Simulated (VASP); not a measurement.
# TiSn3O8 (Cmmm) in VASP: further runs

The runs below take TiSn3O8 through single point, with PBE, PBEsol.

Program: VASP 6.6.1. These are calculated values, not measurements. Logs are shortened: lines on timing, memory, paths and dates and some standing lists are left out, and cuts for length are marked.

**1. The cell of the first run**

The structure is orthorhombic, space group Cmmm (No. 65). Conventional cell: a = 6.751 Å, b = 6.763 Å, c = 6.361 Å, α = 90.00°, β = 90.00°, γ = 90.00°. Within 2.6 Å of Ti (site symmetry mmm) lie 6 O at 1.99 to 2.01 Å. Within 2.7 Å of Sn (site symmetry mmm) lie 6 O at 2.07 to 2.10 Å. Within 2.7 Å of Sn (site symmetry mm2) lie 6 O at 2.08 to 2.10 Å. O (site symmetry 2mm) has 1 Ti at 2.01 Å and 2 Sn at 2.08 Å and 9 O at 2.74 to 2.93 Å within 3.0 Å. O (site symmetry 2mm) has 3 Sn at 2.07 to 2.08 Å and 1 O at 2.61 Å within 2.7 Å. O (site symmetry m) has 1 Ti at 1.99 Å and 2 Sn at 2.10 Å and 1 O at 2.56 Å within 2.6 Å.

**2. Single point, PBE, collinear spin**

INCAR

```
PREC = Accurate
ENCUT = 520
EDIFF = 1E-6
ISMEAR = 0
SIGMA = 0.1
LREAL = False
LASPH = True
NELM = 150
ALGO = Normal
ISIF = 2
LWAVE = False
LCHARG = False
ISPIN = 2
MAGMOM = 1 0 0 0 0 0 0 0 0 0 0 0
LORBIT = 11
LMAXMIX = 4
GGA = PE
NBANDS = 67
```

KPOINTS

```
Automatic mesh
0
Gamma
  4 4 4
```

POSCAR

```
TiSn3O8
1.0
    3.3753482026     -3.3814410419      0.0000000000
    3.3753482026      3.3814410419      0.0000000000
    0.0000000000      0.0000000000      6.3612993862
Ti Sn O
1 3 8
Direct
    0.5000000000      0.5000000000      0.0000000000
    0.5000000000      0.5000000000      0.5000000000
    0.0000000000      0.0000000000      0.7546906847
    0.0000000000      0.0000000000      0.2453093153
    0.2029554785      0.2029554785      0.0000000000
    0.1936705174      0.1936705174      0.5000000000
    0.7970445215      0.7970445215      0.0000000000
    0.8063294826      0.8063294826      0.5000000000
    0.6895457684      0.3104542316      0.7616477730
    0.6895457684      0.3104542316      0.2383522270
    0.3104542316      0.6895457684      0.7616477730
    0.3104542316      0.6895457684      0.2383522270
```

Potentials or basis: VASP PAW PBE potentials, release 64 (Ti_sv, Sn_d, O).

Started as:

```bash
cat potpaw_PBE.64/Ti_sv/POTCAR potpaw_PBE.64/Sn_d/POTCAR potpaw_PBE.64/O/POTCAR > POTCAR
mpirun -np 1 vasp_std > vasp.out
```

OUTCAR:

```text
PREC = Accurate
   ENCUT = 520
   EDIFF = 1E-6
   ISMEAR = 0
   LREAL = False
   LASPH = True
   NELM = 150
   ISIF = 2
   ISPIN = 2
   LORBIT = 11
   GGA = PE

 ion  position               nearest neighbor table
   1  0.500  0.500  0.000-   9 1.99  10 1.99  11 1.99  12 1.99   5 2.01   7 2.01   2 3.18   2 3.18

   2  0.500  0.500  0.500-   6 2.07   8 2.07   9 2.10  10 2.10  11 2.10  12 2.10   1 3.18   1 3.18
                             4 3.74   3 3.74   3 3.74   4 3.74   3 3.75   4 3.75   3 3.75   4 3.75
   3  0.000  0.000  0.755-   5 2.08   7 2.08   6 2.08   8 2.08   9 2.10  11 2.10   4 3.12   4 3.24
                             2 3.74   2 3.74   2 3.75   2 3.75
   4  0.000  0.000  0.245-   5 2.08   7 2.08   6 2.08   8 2.08  10 2.10  12 2.10   3 3.12   3 3.24
                             2 3.74   2 3.74   2 3.75   2 3.75
   5  0.203  0.203  0.000-   1 2.01   3 2.08   4 2.08
   6  0.194  0.194  0.500-   2 2.07   3 2.08   4 2.08
   7  0.797  0.797  0.000-   1 2.01   3 2.08   4 2.08
   8  0.806  0.806  0.500-   2 2.07   3 2.08   4 2.08
   9  0.690  0.310  0.762-   1 1.99   3 2.10   2 2.10
  10  0.690  0.310  0.238-   1 1.99   4 2.10   2 2.10
  11  0.310  0.690  0.762-   1 1.99   3 2.10   2 2.10
  12  0.310  0.690  0.238-   1 1.99   4 2.10   2 2.10

  LATTYP: Found a base centered orthorhombic cell.
 ALAT       =     6.7506964052
 B/A-ratio  =     1.0018050995
 C/A-ratio  =     0.9423175039

  Lattice vectors:

 A1 = (   3.3753482026,  -3.3814410419,   0.0000000000)
 A2 = (   3.3753482026,   3.3814410419,   0.0000000000)
 A3 = (   0.0000000000,   0.0000000000,   6.3612993862)

Analysis of symmetry for initial positions (statically):
=====================================================================
 Subroutine PRICEL returns:
 Original cell was already a primitive cell.

 Routine SETGRP: Setting up the symmetry group for a
 base centered orthorhombic supercell.

 Subroutine GETGRP returns: Found  8 space group operations
 (whereof  8 operations were pure point group operations)
 out of a pool of  8 trial point group operations.

The static configuration has the point symmetry D_2h.

Analysis of symmetry for dynamics (positions and initial velocities):
=====================================================================
 Subroutine PRICEL returns:
 Original cell was already a primitive cell.

 Routine SETGRP: Setting up the symmetry group for a
[... 190 lines left out ...]
 fundamental gap:      1.7345941380
 Fermi energy:         5.8365674045

 spin component 1

 k-point     1 :       0.0000    0.0000    0.0000
  band No.  band energies     occupation
      1     -51.6244      1.00000
      2     -27.9041      1.00000
      3     -27.8546      1.00000
      4     -27.7518      1.00000
      5     -15.6569      1.00000
      6     -15.5687      1.00000
[... 1375 lines left out ...]
     62      14.3539      0.00000
     63      14.5612      0.00000
 Fermi energy:         5.8365674045

 spin component 2

 k-point     1 :       0.0000    0.0000    0.0000
  band No.  band energies     occupation
      1     -51.6244      1.00000
      2     -27.9041      1.00000
      3     -27.8546      1.00000
      4     -27.7518      1.00000
      5     -15.6569      1.00000
      6     -15.5687      1.00000
[... 1375 lines left out ...]
     62      14.3539      0.00000
     63      14.5612      0.00000
 [bands above 63 left out]

------------------------ aborting loop because EDIFF is reached ----------------------------------------

  FORCE on cell =-STRESS in cart. coord.  units (eV):
  Direction    XX          YY          ZZ          XY          YZ          ZX
  --------------------------------------------------------------------------------------
  -------------------------------------------------------------------------------------
  Total        0.4856236      0.4517117      0.7182097      0.0000000      0.0000000      0.0000000
  in kB        5.3581414      4.9839726      7.9243863      0.0000000      0.0000000      0.0000000
  external PRESSURE =       6.0888334 kB  Pullay stress =       0.0000000 kB

 VOLUME and BASIS-vectors are now :
 -----------------------------------------------------------------------------
  energy-cutoff  :      520.00
  volume of cell :      145.21
      direct lattice vectors                 reciprocal lattice vectors
     3.375348203 -3.381441042  0.000000000     0.148132865 -0.147865952  0.000000000
     3.375348203  3.381441042  0.000000000     0.148132865  0.147865952  0.000000000
     0.000000000  0.000000000  6.361299386     0.000000000  0.000000000  0.157200587

 POSITION                                       TOTAL-FORCE (eV/Angst)
 -----------------------------------------------------------------------------------
      3.37535      0.00000      0.00000         0.000000      0.000000      0.000000
      3.37535      0.00000      3.18065         0.000000      0.000000      0.000000
      0.00000      0.00000      4.80081         0.000000      0.000000      0.001907
      0.00000      0.00000      1.56049         0.000000      0.000000     -0.001907
      1.37009      0.00000      0.00000         0.044095      0.000000      0.000000
      1.30741      0.00000      3.18065         0.025892      0.000000      0.000000
      5.38061      0.00000      0.00000        -0.044095      0.000000      0.000000
      5.44329      0.00000      3.18065        -0.025892      0.000000      0.000000
      3.37535     -1.28188      4.84507         0.000000     -0.024931     -0.002463
      3.37535     -1.28188      1.51623         0.000000     -0.024931      0.002463
      3.37535      1.28188      4.84507         0.000000      0.024931     -0.002463
      3.37535      1.28188      1.51623         0.000000      0.024931      0.002463
 -----------------------------------------------------------------------------------
    total drift:                                0.000000     -0.000000      0.000000

  FREE ENERGIE OF THE ION-ELECTRON SYSTEM (eV)
  ---------------------------------------------------
  free  energy   TOTEN  =       -82.5378828284 eV

  energy  without entropy=      -82.5378828284  energy(sigma->0) =      -82.53788283

 total charge

# of ion       s       p       d       tot
------------------------------------------
    1        2.211   6.271   1.629  10.111
    2        0.882   1.020  10.334  12.235
    3        0.886   1.041  10.338  12.265
    4        0.886   1.041  10.338  12.265
    5        1.564   3.483   0.000   5.047
    6        1.561   3.490   0.000   5.052
    7        1.564   3.483   0.000   5.047
    8        1.561   3.490   0.000   5.052
    9        1.564   3.480   0.000   5.044
   10        1.564   3.480   0.000   5.044
   11        1.564   3.480   0.000   5.044
   12        1.564   3.480   0.000   5.044
--------------------------------------------------
tot         17.371  37.240  32.638  87.249

 magnetization (x)

# of ion       s       p       d       tot
------------------------------------------
    1        0.000  -0.000  -0.000   0.000
    2       -0.000   0.000   0.000   0.000
    3        0.000   0.000  -0.000   0.000
    4        0.000   0.000  -0.000   0.000
    5       -0.000   0.000   0.000   0.000
    6       -0.000  -0.000   0.000  -0.000
    7       -0.000   0.000   0.000   0.000
    8       -0.000  -0.000   0.000  -0.000
    9       -0.000   0.000   0.000  -0.000
   10       -0.000   0.000   0.000  -0.000
   11       -0.000   0.000   0.000  -0.000
   12       -0.000   0.000   0.000  -0.000
--------------------------------------------------
tot          0.000   0.000  -0.000   0.000
```

OSZICAR:

```text
N       E                     dE             d eps       ncg     rms          rms(c)
DAV:   1     0.156158479064E+04    0.15616E+04   -0.46930E+04  6320   0.226E+03
DAV:   2     0.239123113183E+03   -0.13225E+04   -0.12329E+04  5836   0.695E+02
DAV:   3    -0.714438560167E+02   -0.31057E+03   -0.29921E+03  6759   0.260E+02
DAV:   4    -0.993698287428E+02   -0.27926E+02   -0.27642E+02  7584   0.846E+01
DAV:   5    -0.100475929148E+03   -0.11061E+01   -0.11046E+01  8400   0.152E+01    0.293E+01
DAV:   6    -0.824053705277E+02    0.18071E+02   -0.57038E+01  7832   0.766E+01    0.990E+00
DAV:   7    -0.827577187751E+02   -0.35235E+00   -0.92434E+00  6408   0.183E+01    0.777E+00
DAV:   8    -0.825584739305E+02    0.19924E+00   -0.66368E-01  6936   0.597E+00    0.418E+00
DAV:   9    -0.825460904913E+02    0.12383E-01   -0.35424E-01  7789   0.337E+00    0.109E+00
DAV:  10    -0.825374568801E+02    0.86336E-02   -0.53428E-02  7536   0.182E+00    0.412E-01
DAV:  11    -0.825375594419E+02   -0.10256E-03   -0.10319E-02  7216   0.557E-01    0.177E-01
DAV:  12    -0.825378532039E+02   -0.29376E-03   -0.15362E-03  7688   0.242E-01    0.101E-01
DAV:  13    -0.825378781920E+02   -0.24988E-04   -0.20179E-04  6576   0.860E-02    0.508E-02
DAV:  14    -0.825378776770E+02    0.51495E-06   -0.87600E-05  7856   0.573E-02    0.227E-02
DAV:  15    -0.825378809628E+02   -0.32857E-05   -0.21815E-05  7744   0.257E-02    0.888E-03
DAV:  16    -0.825378829216E+02   -0.19588E-05   -0.80877E-06  6680   0.150E-02    0.397E-03
DAV:  17    -0.825378828284E+02    0.93247E-07   -0.10149E-06  3608   0.647E-03
   1 F= -.82537883E+02 E0= -.82537883E+02  d E =-.220594E-11  mag=     0.0000
```

It took 6.7 min on 1 thread of Intel Xeon (Emerald Rapids), shared host; peak memory 0.46 GiB.

Results:

```
Free energy                                           : -82.5379 eV
Pressure                                              : 0.6 GPa
Largest force                                         : 0.044 eV/Å
Band gap on the k mesh                                : 1.73 eV (least direct gap 1.84 eV)
Net moment                                            : 0.00 μB per cell
Valence electrons inside the program's atomic spheres : Ti 10.11; Sn 12.23, 12.27 (each value once); O 5.05, 5.04 (each value once)
```

Forces on the atoms (eV/Å):
```
Ti   0.000  0.000  0.000
Sn   0.000  0.000  0.000
Sn   0.000  0.000  0.002
Sn   0.000  0.000 -0.002
O    0.044  0.000  0.000
O    0.026  0.000  0.000
O   -0.044  0.000  0.000
O   -0.026  0.000  0.000
O    0.000 -0.025 -0.002
O    0.000 -0.025  0.002
O    0.000  0.025 -0.002
O    0.000  0.025  0.002
```

Stress tensor (GPa, compression positive):
```
0.54 0.00 0.00
0.00 0.50 0.00
0.00 0.00 0.79
```

Levels at points of the mesh, in eV from the valence-band top:
Spin up:
```tsv
k point	band 47	band 48	band 49	band 50	band 51	band 52	band 53	band 54	band 55	band 56
(0.00, 0.00, 0.00)	-1.27	-1.22	-0.69	-0.66	0.00	1.84	2.16	3.06	3.19	4.76
(0.50, 0.00, 0.00)	-1.12	-1.01	-0.77	-0.63	-0.59	2.25	2.86	2.89	4.19	4.81
(0.50, 0.50, 0.00)	-1.09	-0.95	-0.84	-0.78	-0.77	1.73	2.89	3.10	3.18	4.69
(0.00, 0.00, 0.50)	-1.13	-0.66	-0.64	-0.63	-0.35	2.40	3.04	3.14	3.43	4.25
(0.50, 0.00, 0.50)	-1.17	-1.10	-0.80	-0.70	-0.69	2.59	2.67	2.95	4.22	4.97
(0.50, 0.50, 0.50)	-0.83	-0.82	-0.81	-0.76	-0.74	2.59	2.70	3.11	3.57	4.45
```
Spin down:
| k point | band 49 | band 50 | band 51 | band 52 | band 53 | band 54 |
| --- | --- | --- | --- | --- | --- | --- |
| (0.00, 0.00, 0.00) | -0.69 | -0.66 | 0.00 | 1.84 | 2.16 | 3.06 |
| (0.50, 0.00, 0.00) | -0.77 | -0.63 | -0.59 | 2.25 | 2.86 | 2.89 |
| (0.50, 0.50, 0.00) | -0.84 | -0.78 | -0.77 | 1.73 | 2.89 | 3.10 |
| (0.00, 0.00, 0.50) | -0.64 | -0.63 | -0.35 | 2.40 | 3.04 | 3.14 |
| (0.50, 0.00, 0.50) | -0.80 | -0.70 | -0.69 | 2.59 | 2.67 | 2.95 |
| (0.50, 0.50, 0.50) | -0.81 | -0.76 | -0.74 | 2.59 | 2.70 | 3.11 |

Caveat: spin-orbit coupling is left out, which moves the levels of the heavy elements. A k mesh can miss the band edges.

[end of part 1 of 2]
